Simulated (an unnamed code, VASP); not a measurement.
# C3N4: VASP beside the unnamed code

```xyz
7
Lattice="3.3732 0.0000 0.0000 -1.6866 2.9213 0.0000 0.0000 0.0000 8.2932" Properties=species:S:1:pos:R:3 pbc="T T T"
C     1.6866    0.0000    0.0000
C    -0.8433    1.4607    0.0000
C     0.8433    1.4607    0.0000
N     0.0000    0.0000    3.5402
N     0.0000    0.0000    4.7530
N     0.0000    1.9475    4.1466
N     1.6866    0.9738    4.1466
```

Change from the starting cell: species swapped into the Hf4Al3 type (P6/mmm, No. 191).

Alike in both runs: functional PBE; k mesh 6 × 6 × 4; occupations gaussian, width 0.1 eV; no spin polarisation.

The unnamed code relaxed the structure, and its values are those at the end. VASP's run is a single point on that final structure, the one shown.

|  | VASP | unnamed code |
| --- | --- | --- |
| version | VASP 6.6.1 | unnamed code |
| potentials or method | VASP PAW PBE potentials, release 64 (C, N) | scalar-relativistic, plane waves, PAW |
| plane-wave cutoff (eV) | 520 | 420 |
| valence electrons in the cell | 32 | 32 |

|  | VASP | unnamed code | unnamed code less VASP |
| --- | --- | --- | --- |
| gap on the k mesh at the Fermi level (eV) | none | none | - |
| pressure (GPa) | 0.4 | 0.1 | -0.33 |
| rms of the force components (eV/Å) | 0.140 | 0.005 | -0.1351 |

A gap of «none» marks a metal or a gap that the smearing closes. One of these differences is far larger than is usual between the two programs; its cause wasn't traced. The functional is the same, so the differences come from potentials, cutoffs and numerics.

Noted on VASP's run: the standard files for N, O and F lose accuracy on very short bonds.

Cost of the runs:

- unnamed code: 100 s of wall time on 1 thread of an Arm Neoverse V2, started by `dft run input.yaml --threads 1 --pin off --max-ram 2048MiB --backend cpu --events-out ev --progress --plain --runs-dir out`.

Each time is that of a single run on a host shared with other jobs, which can slow it. The unnamed code's time covers its whole relaxation, of 42 steps. The unnamed code was a development build.
